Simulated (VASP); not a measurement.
# CuO (Cccm) in VASP: a series of runs, part 2 of 2

VASP 6.6.1.

### Step 3. Single point, PBEsol

This run uses another cell than the first one, of 11.50 Å³/atom.

Contents of INCAR:

```
ALGO = Normal
EDIFF = 1E-6
ENCUT = 1340
GGA = PS
GGA_COMPAT = F
ISIF = 2
ISMEAR = -1
LASPH = T
LCHARG = F
LREAL = F
LWAVE = F
NBANDS = 33
NELM = 120
PREC = Accurate
SIGMA = 0.05
```

Contents of KPOINTS:

```
k-points
0
Gamma
  8 8 5
```

Contents of POSCAR:

```
CuO
1.0
    2.0307873600     -2.1966210000      0.0000000000
    2.0307873600      2.1966210000      0.0000000000
    0.0000000000      0.0000000000      5.1559280000
Cu O
2 2
Direct
    0.5000000000      0.0000000000      0.0000000000
    0.0000000000      0.5000000000      0.5000000000
    0.5000000000      0.5000000000      0.2500000000
    0.5000000000      0.5000000000      0.7500000000
```

Potentials or basis: VASP PAW PBE potentials, release 64 (Cu_sv_GW, O_h).

Run with:

```sh
> cat potpaw_PBE.64/Cu_sv_GW/POTCAR potpaw_PBE.64/O_h/POTCAR > POTCAR
> mpirun -np 1 vasp_std > vasp.out
```

It took 9.2 min on 1 thread of Intel Xeon Platinum 8259CL at 2.50GHz (Skylake/Cascade Lake), shared host; peak memory 0.54 GiB.

Results (log left out):

- Free energy: -21.5668 eV
- Pressure: -10.9 GPa
- Band gap on the k mesh: zero (bands 25 and 26 overlap by 0.86 eV)

Stress tensor (GPa, compression positive):
```
 -9.36   0.00   0.00
  0.00 -11.55   0.00
  0.00   0.00 -11.86
```

Levels at points of the mesh, in eV from the Fermi level:
```tsv
k point	band 23	band 24	band 25	band 26	band 27	band 28
(0.00, 0.00, 0.00)	-2.15	-1.71	0.61	0.78	1.25	5.88
(0.50, 0.00, 0.00)	-1.47	-1.42	0.24	0.50	3.75	5.68
(0.50, 0.50, 0.00)	-1.56	-1.15	-1.10	1.10	2.12	7.19
```

Caveat: the cell stands under tension; the PAW data sets were made with another functional, which shifts forces and pressure a little; semilocal functionals often make such compounds metallic where correlation or magnetic order opens a gap, which also shifts bond lengths.

### Step 4. Relaxation of cell and atoms, PBEsol+U

Contents of INCAR:

```
  ALGO = Normal
  EDIFF = 1E-7
  EDIFFG = -0.01
  ENCUT = 600
  GGA = PS
  IBRION = 2
  ISIF = 3
  ISMEAR = -1
  LASPH = T
  LCHARG = F
  LDAU = T
  LDAUJ = 0 0
  LDAUL = 2 -1
  LDAUPRINT = 1
  LDAUTYPE = 2
  LDAUU = 6 0
  LMAXMIX = 4
  LREAL = F
  LWAVE = F
  NELM = 150
  NSW = 60
  PREC = Accurate
  SIGMA = 0.05
```

Contents of KPOINTS:

```
k-points
0
Gamma
  9 9 5
```

POSCAR, as its differences from that of step 3:

```diff
@@ -2,4 +2,4 @@
 1.0
-    2.0307873600     -2.1966210000      0.0000000000
-    2.0307873600      2.1966210000      0.0000000000
+    1.9909680000     -2.1535500000      0.0000000000
+    1.9909680000      2.1535500000      0.0000000000
     0.0000000000      0.0000000000      5.1559280000
```

Potentials or basis: VASP PAW PBE potentials, release 64 (Cu, O).

Run with:

```sh
> cat potpaw_PBE.64/Cu/POTCAR potpaw_PBE.64/O/POTCAR > POTCAR
> mpirun -np 1 vasp_std > vasp.out
```

Run time: 2.3 min. Hardware: 1 thread of Intel Xeon 6975P-C (Granite Rapids), shared host; peak memory 0.21 GiB.

Results (log left out):

```yaml
Free_energy: -17.5414 eV
Relaxed_volume: 10.36 Å³/atom
Relaxed_cell: a = 2.862 Å, b = 2.862 Å, c = 5.071 Å, α = 90.00°, β = 90.00°, γ = 94.19°
Space_group_after_relaxing_to_0.1_Å: Cccm (No. 66)
Energy_gained_by_relaxing: 20.3 meV/atom
Ionic_steps: 7
Pressure_after_relaxing: 0.0 GPa
Band_gap_on_the_k_mesh: zero (bands 17 and 18 overlap by 0.99 eV)
```

Stress tensor (GPa, compression positive):
```
 0.12  0.00  0.00
 0.00 -0.09  0.00
 0.00  0.00  0.01
```

The path:
```tsv
step	energy change (eV)	largest force (eV/Å)	pressure (GPa)	volume (Å³)
1	0.0000	0.0000	-8.99	44.21
2	-0.0560	0.0000	5.54	40.36
3	-0.0786	0.0000	-0.14	41.63
4	-0.0801	0.0000	-0.12	41.56
5	-0.0810	0.0000	-0.04	41.45
6	-0.0810	0.0000	0.05	41.43
7	-0.0810	0.0000	0.01	41.44
```

Final structure:
```
CELL_PARAMETERS angstrom
1.94872 -2.09666 0.00000
1.94872 2.09666 0.00000
0.00000 0.00000 5.07095
ATOMIC_POSITIONS crystal
Cu 0.50000 0.00000 0.00000
Cu 0.00000 0.50000 0.50000
O 0.50000 0.50000 0.25000
O 0.50000 0.50000 0.75000
```

Levels at points of the mesh, in eV from the Fermi level:
```
           k point  band 15  band 16  band 17  band 18  band 19  band 20
(0.00, 0.00, 0.00)    -2.91    -2.33     0.64     0.85     1.83     6.72
```

Eigenvalues of the final occupation matrices:
```tsv
site	spin	trace	eigenvalues
site 1 d	1	4.67	0.81 0.94 0.97 0.97 0.98
site 1 d	2	4.67	0.81 0.94 0.97 0.97 0.98
site 2 d	1	4.67	0.81 0.94 0.97 0.97 0.98
site 2 d	2	4.67	0.81 0.94 0.97 0.97 0.98
```

Caveat: the PAW data sets were made with another functional, which shifts forces and pressure a little; U without spin polarisation on a metal has little footing.

### Step 5. The runs side by side

```csv
task,level,potentials or basis,U,cell,k mesh,cutoff (eV),gap on the mesh (eV),pressure (GPa)
single point,PBE+U,"VASP PAW PBE potentials, release 64 (Cu_sv_GW, O)",Cu d U = 6.0 eV,"a = 2.933, b = 2.933, c = 5.156 Å, angles 90.0, 90.0, 94.5°, 4 atoms",9 × 9 × 5,820,none,0.8
single point,PBEsol,"VASP PAW PBE potentials, release 64 (Cu_sv_GW, O_h)",-,"a = 2.992, b = 2.992, c = 5.156 Å, angles 90.0, 90.0, 94.5°, 4 atoms",8 × 8 × 5,1340,none,-10.9
relaxation of cell and atoms,PBEsol+U,"VASP PAW PBE potentials, release 64 (Cu, O)",Cu d U = 6.0 eV,"relaxed from a = 2.933, b = 2.933, c = 5.156 Å, angles 90.0, 90.0, 94.5°, 4 atoms",9 × 9 × 5,600,none,0.0
```

Alike in all rows: no spin polarisation; smearing fermi-dirac 0.05 eV.

Caveats: U without spin polarisation on a metal has little footing (at least some runs); the PAW data sets were made with another functional, which shifts forces and pressure a little (at least some runs); the cell stands under tension (at least some runs); semilocal functionals often make such compounds metallic where correlation or magnetic order opens a gap, which also shifts bond lengths (at least some runs).

Total energies depend on the potentials used, so only differences within one code and one set of settings carry meaning.
